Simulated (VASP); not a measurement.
# Zn7CoO8 (P3m1) in VASP: single point with PBE

Aim: the single point of Zn7CoO8 with PBE.

Program: VASP 6.6.1. These are calculated values, not measurements. Logs are shortened: lines on timing, memory, paths and dates and some standing lists are left out, and cuts for length are marked.

## (1) The cell of the first run

It takes space group P3m1 (No. 156, trigonal). The conventional cell has a = 6.500 Å, b = 6.500 Å, c = 5.210 Å, α = 90.00°, β = 90.00°, γ = 120.00°. Within 2.6 Å of Co (site symmetry 3m) lie 4 O at 1.97 to 1.99 Å. Within 2.6 Å of Zn (site symmetry m) lie 4 O at 1.97 to 1.99 Å. Within 2.6 Å of Zn (site symmetry m) lie 4 O at 1.97 to 1.99 Å. Within 2.6 Å of Zn (site symmetry 3m) lie 4 O at 1.97 to 1.99 Å. O (site symmetry 3m) has 3 Zn at 1.97 Å and 1 Co at 1.99 Å within 2.6 Å. Within 2.6 Å of O (site symmetry m) lie 1 Co at 1.97 Å and 3 Zn at 1.97 to 1.99 Å. O (site symmetry m) has 4 Zn at 1.97 to 1.99 Å within 2.6 Å. Within 2.6 Å of O (site symmetry 3m) lie 4 Zn at 1.97 to 1.99 Å.

## (2) Single point, PBE, collinear spin, ferromagnetic start

INCAR reads:

```
PREC     = Accurate       # precision mode
ENCUT    = 600            # plane-wave cutoff, eV
EDIFF    = 1E-6           # SCF threshold, eV
ISMEAR   = -1             # smearing method
SIGMA    = 0.01           # smearing width, eV
LREAL    = False          # projectors in reciprocal space
LASPH    = True           # aspherical terms in the spheres
NELM     = 200            # most SCF steps
ALGO     = Normal         # electronic algorithm
ISIF     = 2              # what is computed and relaxed
LWAVE    = False          # write WAVECAR
LCHARG   = False          # write CHGCAR
ISPIN    = 2              # spin polarisation
MAGMOM   = 3 0 0 0 0 0 0 0 0 0 0 0 0 0 0 0 # initial moments
LORBIT   = 11             # projections on sites
LMAXMIX  = 4              # l up to which the mixer works
GGA      = PE             # functional
NBANDS   = 88             # bands
GGA_COMPAT= False
```

KPOINTS reads:

```
Automatic mesh
0
Gamma
  1 1 1
```

POSCAR reads:

```
Zn7CoO8
1.0
    6.5000000000      0.0000000000      0.0000000000
   -3.2500000000      5.6291651200      0.0000000000
    0.0000000000      0.0000000000      5.2100000000
Co Zn O
1 7 8
Direct
    0.1666666700      0.3333333300      0.0000000000
    0.3333333300      0.1666666700      0.5000000000
    0.1666666700      0.8333333300      0.0000000000
    0.3333333300      0.6666666700      0.5000000000
    0.6666666700      0.3333333300      0.0000000000
    0.8333333300      0.1666666700      0.5000000000
    0.6666666700      0.8333333300      0.0000000000
    0.8333333300      0.6666666700      0.5000000000
    0.1666666700      0.3333333300      0.3819000000
    0.3333333300      0.1666666700      0.8819000000
    0.1666666700      0.8333333300      0.3819000000
    0.3333333300      0.6666666700      0.8819000000
    0.6666666700      0.3333333300      0.3819000000
    0.8333333300      0.1666666700      0.8819000000
    0.6666666700      0.8333333300      0.3819000000
    0.8333333300      0.6666666700      0.8819000000
```

Potentials or basis: VASP PAW PBE potentials, release 64 (Co, Zn, O).

Launch:

```
$ cat potpaw_PBE.64/Co/POTCAR potpaw_PBE.64/Zn/POTCAR potpaw_PBE.64/O/POTCAR > POTCAR
$ mpirun -np 1 vasp_gam > vasp.out
```

OUTCAR:

```text
PREC = Accurate
   ENCUT = 600
   EDIFF = 1E-6
   ISMEAR = -1
   LREAL = False
   LASPH = True
   NELM = 200
   ISIF = 2
   ISPIN = 2
   LORBIT = 11
   GGA = PE

 ion  position               nearest neighbor table
   1  0.167  0.333  0.000-  10 1.97  12 1.97  14 1.97   9 1.99
   2  0.333  0.167  0.500-   9 1.97  11 1.97  13 1.97  10 1.99
   3  0.167  0.833  0.000-  12 1.97  10 1.97  16 1.97  11 1.99
   4  0.333  0.667  0.500-  11 1.97   9 1.97  15 1.97  12 1.99
   5  0.667  0.333  0.000-  14 1.97  16 1.97  10 1.97  13 1.99
   6  0.833  0.167  0.500-  13 1.97  15 1.97   9 1.97  14 1.99
[... 8 lines left out ...]
  15  0.667  0.833  0.382-   8 1.97   6 1.97   4 1.97   7 1.99
  16  0.833  0.667  0.882-   7 1.97   5 1.97   3 1.97   8 1.99

  LATTYP: Found a hexagonal cell.
 ALAT       =     6.5000000000
 C/A-ratio  =     0.8015384615

  Lattice vectors:

 A1 = (   6.5000000000,   0.0000000000,   0.0000000000)
 A2 = (  -3.2500000000,   5.6291651200,   0.0000000000)
 A3 = (   0.0000000000,   0.0000000000,   5.2100000000)

Analysis of symmetry for initial positions (statically):
=====================================================================
 Subroutine PRICEL returns:
 Original cell was already a primitive cell.

 Routine SETGRP: Setting up the symmetry group for a
 hexagonal supercell.

 Subroutine GETGRP returns: Found  6 space group operations
 (whereof  2 operations were pure point group operations)
 out of a pool of 24 trial point group operations.

The static configuration has the point symmetry C_1h.
 The point group associated with its full space group is C_3v.

Analysis of symmetry for dynamics (positions and initial velocities):
=====================================================================
 Subroutine PRICEL returns:
 Original cell was already a primitive cell.

 Routine SETGRP: Setting up the symmetry group for a
 hexagonal supercell.

 Subroutine GETGRP returns: Found  6 space group operations
 (whereof  2 operations were pure point group operations)
 out of a pool of 24 trial point group operations.

The dynamic configuration has the point symmetry C_1h.
 The point group associated with its full space group is C_3v.

Analysis of structural, dynamic, and magnetic symmetry:
=====================================================================
 Subroutine PRICEL returns:
 Original cell was already a primitive cell.

 Routine SETGRP: Setting up the symmetry group for a
 hexagonal supercell.

 Subroutine GETGRP returns: Found  6 space group operations
 (whereof  2 operations were pure point group operations)
 out of a pool of 24 trial point group operations.

The overall configuration has the point symmetry C_1h.
 The point group associated with its full space group is C_3v.

 Subroutine INISYM returns: Found  6 space group operations
 (whereof  2 operations are pure point group operations),
 and found     1 'primitive' translations

----------------------------------------------------------------------------------------

                                     Primitive cell

  volume of cell :     190.6317

  direct lattice vectors                    reciprocal lattice vectors
     6.500000000  0.000000000  0.000000000     0.153846154  0.088823118  0.000000000
    -3.250000000  5.629165120  0.000000000     0.000000000  0.177646237  0.000000000
     0.000000000  0.000000000  5.210000000     0.000000000  0.000000000  0.191938580

  length of vectors
     6.500000000  6.499999996  5.210000000     0.177646237  0.177646237  0.191938580

  position of ions in fractional coordinates (direct lattice)
     0.166666670  0.333333330  0.000000000
     0.333333330  0.166666670  0.500000000
     0.166666670  0.833333330  0.000000000
     0.333333330  0.666666670  0.500000000
     0.666666670  0.333333330  0.000000000
     0.833333330  0.166666670  0.500000000
[... 8 lines left out ...]
     0.666666670  0.833333330  0.381900000
     0.833333330  0.666666670  0.881900000

  ion indices of the primitive-cell ions
   primitive index   ion index
                 1           1
                 2           2
                 3           3
                 4           4
                 5           5
                 6           6
[... 8 lines left out ...]
                15          15
                16          16

----------------------------------------------------------------------------------------

 KPOINTS: Automatic mesh

Automatic generation of k-mesh.
 Grid dimensions read from file:
 generate k-points for:    1    1    1

 Generating k-lattice:

  Cartesian coordinates                     Fractional coordinates (reciprocal lattice)
     0.153846154  0.088823118  0.000000000     1.000000000  0.000000000  0.000000000
     0.000000000  0.177646237  0.000000000     0.000000000  1.000000000  0.000000000
     0.000000000  0.000000000  0.191938580     0.000000000  0.000000000  1.000000000

  Length of vectors
     0.177646237  0.177646237  0.191938580

  Shift w.r.t. Gamma in fractional coordinates (k-lattice)
     0.000000000  0.000000000  0.000000000

 Subroutine IBZKPT returns following result:
 ===========================================

 Found      1 irreducible k-points:

 Following reciprocal coordinates:
            Coordinates               Weight
  0.000000  0.000000  0.000000      1.000000
   k-points           NKPTS =      1   k-points in BZ     NKDIM =      1   number of bands    NBANDS=     88
   number of dos      NEDOS =    301   number of ions     NIONS =     16
   total plane-waves  NPLWV = 122472
   dimension x,y,z NGX =    54 NGY =   54 NGZ =   42
   dimension x,y,z NGXF=   108 NGYF=  108 NGZF=   84
   ions per type =               1   7   8
   NGX,Y,Z   is equivalent  to a cutoff of  13.81, 13.81, 13.40 a.u.
   NGXF,Y,Z  is equivalent  to a cutoff of  27.62, 27.62, 26.80 a.u.
 SYSTEM =  unknown system
   PREC   = accura    normal or accurate (medium, high low for compatibility)
   ISTART =      0    job   : 0-new  1-cont  2-samecut
   ICHARG =      2    charge: 1-file 2-atom 10-const
   ISPIN  =      2    spin polarized calculation?
   LNONCOLLINEAR =      F non collinear calculations
   LSORBIT =      F    spin-orbit coupling
   LASPH  =      T    aspherical Exc in radial PAW
   ENCUT  =  600.0 eV  44.10 Ry    6.64 a.u.  12.98 12.98 10.41*2*pi/ulx,y,z
   NELM   =    200;   NELMIN=  2; NELMDL= -5     # of ELM steps
   EDIFF  = 0.1E-05   stopping-criterion for ELM
   LREAL  =      F    real-space projection
   EDIFFG = 0.1E-04   stopping-criterion for IOM
   NSW    =      0    number of steps for IOM
   IBRION =     -1    ionic relax: 0-MD 1-quasi-New 2-CG
   NFREE  =      0    steps in history (QN), initial steepest desc. (CG)
   ISIF   =      2    stress and relaxation
   ISYM   =      2    0-nonsym 1-usesym 2-fastsym
   POTIM  = 0.5000    time-step for ionic-motion
   TEBEG  =    0.0;   TEEND  =   0.0 temperature during run
   PSTRESS=    0.0 pullay stress
   NELECT =     141.0000    total number of electrons
   NUPDOWN=      -1.0000    fix difference up-down
   EMIN   =  10.00;   EMAX   =-10.00  energy-range for DOS
   EFERMI =   0.00;   METHOD = LEGACY
   ISMEAR =    -1;   SIGMA  =   0.01  broadening in eV -4-tet -1-fermi 0-gaus
   EFERMI_NEDOS =   21; number of points for ismear=-14 and -15
   IALGO  =     38    algorithm
   IMIX   =      4    mixing-type and parameters
     AMIX     =   0.40;   BMIX     =  1.00
     AMIX_MAG =   1.60;   BMIX_MAG =  1.00
  volume/ion in A,a.u.               =      11.91        80.40
  Fermi-wavevector in a.u.,A,eV,Ry     =   1.480526  2.797789 29.823408  2.191959
  Thomas-Fermi vector in A             =   2.594550
   LORBIT       =     11    0 simple, 1 ext, 2 COOP (PROOUT), +10 PAW based schemes
   GGA     = PE    functional components
   LHFCALC =     F    Hartree Fock is set to
   AEXX    =    0.0000 exact exchange contribution
   IVDW    =     0    specifies the selected vdW correction
   LEPSILON=     F    determine dielectric tensor
   LRPA    =     F    only Hartree local field effects (RPA)
 spin polarized calculation
  energy-cutoff  :      600.00
  volume of cell :      190.63
 maximum number of plane-waves:      3188
 NGX is ok and might be reduce to    50

 number of electron     141.0000050 magnetization       3.8977814

 Free energy of the ion-electron system (eV)
  ---------------------------------------------------
  ext. energy  EPLUGINS =         0.00000000
  ---------------------------------------------------
  free energy    TOTEN  =       -73.85399166 eV

  energy without entropy =      -73.83643504  energy(sigma->0) =      -73.84521335

 E-fermi :   2.4158     XC(G=0): -10.8982

 val. band max:        2.4034658749   @ k =   0.0000   0.0000   0.0000
 cond. band min:       2.4177825549   @ k =   0.0000   0.0000   0.0000
 fundamental gap:      0.0143166799
 Fermi energy:         2.4158095083

 spin component 1

 k-point     1 :       0.0000    0.0000    0.0000
  band No.  band energies     occupation
      1     -16.5341      1.00000
      2     -16.0012      1.00000
      3     -16.0012      1.00000
      4     -15.8137      1.00000
      5     -15.6769      1.00000
      6     -15.3854      1.00000
[... 74 lines left out ...]
     81       9.2466      0.00000
     82       9.2466      0.00000
 Fermi energy:         2.4158095083

 spin component 2

 k-point     1 :       0.0000    0.0000    0.0000
  band No.  band energies     occupation
      1     -16.3210      1.00000
      2     -15.7083      1.00000
      3     -15.7083      1.00000
      4     -15.6018      1.00000
      5     -15.5725      1.00000
      6     -15.3366      1.00000
[... 74 lines left out ...]
     81       9.4573      0.00000
     82       9.5431      0.00000
 [bands above 82 left out]

------------------------ aborting loop because EDIFF is reached ----------------------------------------

  FORCE on cell =-STRESS in cart. coord.  units (eV):
  Direction    XX          YY          ZZ          XY          YZ          ZX
  --------------------------------------------------------------------------------------
  -------------------------------------------------------------------------------------
  Total        9.4413890      9.4413890     -4.5188260      0.0000000      0.0000000      0.0000000
  in kB       79.3508180     79.3508179    -37.9787907      0.0000000      0.0000000      0.0000000
  external PRESSURE =      40.2409484 kB  Pullay stress =       0.0000000 kB

 VOLUME and BASIS-vectors are now :
 -----------------------------------------------------------------------------
  energy-cutoff  :      600.00
  volume of cell :      190.63
      direct lattice vectors                 reciprocal lattice vectors
     6.500000000  0.000000000  0.000000000     0.153846154  0.088823118  0.000000000
    -3.250000000  5.629165120  0.000000000     0.000000000  0.177646237  0.000000000
     0.000000000  0.000000000  5.210000000     0.000000000  0.000000000  0.191938580

 POSITION                                       TOTAL-FORCE (eV/Angst)
 -----------------------------------------------------------------------------------
      0.00000      1.87639      0.00000         0.000000     -0.000000      0.305096
      1.62500      0.93819      2.60500         0.062233     -0.035930     -0.069800
     -1.62500      4.69097      0.00000        -0.130169     -0.075153      0.168672
     -0.00000      3.75278      2.60500         0.000000      0.071860     -0.069800
      3.25000      1.87639      0.00000         0.000000      0.150306      0.168672
      4.87500      0.93819      2.60500        -0.062233     -0.035930     -0.069800
[... 8 lines left out ...]
      1.62500      4.69097      1.98970        -0.130381      0.075275     -0.101679
      3.25000      3.75278      4.59470         0.000000     -0.000000     -0.055739
 -----------------------------------------------------------------------------------
    total drift:                                0.000205     -0.000096     -0.003366

  FREE ENERGIE OF THE ION-ELECTRON SYSTEM (eV)
  ---------------------------------------------------
  free  energy   TOTEN  =       -73.8539916605 eV

  energy  without entropy=      -73.8364350418  energy(sigma->0) =      -73.84521335

 total charge

# of ion       s       p       d       tot
------------------------------------------
    1        0.333   0.429   7.107   7.868
    2        0.443   0.497   9.891  10.831
    3        0.445   0.498   9.888  10.832
    4        0.443   0.497   9.891  10.831
    5        0.445   0.498   9.888  10.832
    6        0.443   0.497   9.891  10.831
[... 8 lines left out ...]
   15        1.533   3.493   0.000   5.027
   16        1.534   3.491   0.000   5.025
--------------------------------------------------
tot         15.731  31.764  76.342 123.837

 magnetization (x)

# of ion       s       p       d       tot
------------------------------------------
    1        0.024   0.054   2.526   2.604
    2        0.016   0.001   0.012   0.029
    3        0.014  -0.001   0.014   0.028
    4        0.016   0.001   0.012   0.029
    5        0.014  -0.001   0.014   0.028
    6        0.016   0.001   0.012   0.029
[... 8 lines left out ...]
   15        0.012   0.004   0.000   0.016
   16        0.012   0.001   0.000   0.013
--------------------------------------------------
tot          0.242   0.633   2.606   3.482
```

Run time: 2.2 min. Hardware: 1 thread of Intel Xeon 8481C, shared host; peak memory 0.43 GiB.

What came out:

| Property | Result |
| --- | --- |
| Free energy | -73.8540 eV |
| Pressure | 4.0 GPa |
| Largest force | 0.998 eV/Å |
| Net moment | 3.90 μB per cell |
| Site moments | Co +2.60; Zn +0.03, +0.02 (each value once); O +0.12, +0.17, +0.02, +0.01 (each value once) μB |
| Valence electrons inside the program's atomic spheres | Co 7.87; Zn 10.83, 10.84 (each value once); O 5.02, 5.01, 5.03 (each value once) |

Forces on the atoms (eV/Å):
```
Co   0.000  0.000  0.305
Zn   0.062 -0.036 -0.070
Zn  -0.130 -0.075  0.169
Zn   0.000  0.072 -0.070
Zn   0.000  0.150  0.169
Zn  -0.062 -0.036 -0.070
Zn   0.130 -0.075  0.169
Zn   0.000  0.000  0.056
O    0.000  0.000 -0.998
O   -0.689  0.398  0.234
O    0.130  0.075 -0.102
O    0.000 -0.796  0.234
O    0.000 -0.151 -0.102
O    0.689  0.398  0.234
O   -0.130  0.075 -0.102
O    0.000  0.000 -0.056
```

Caveat: the k points lie up to 1.21 Å⁻¹ apart, too coarse for converged energies, forces and pressures; a cell with one magnetic atom can't hold antiferromagnetic order, which such compounds often take.
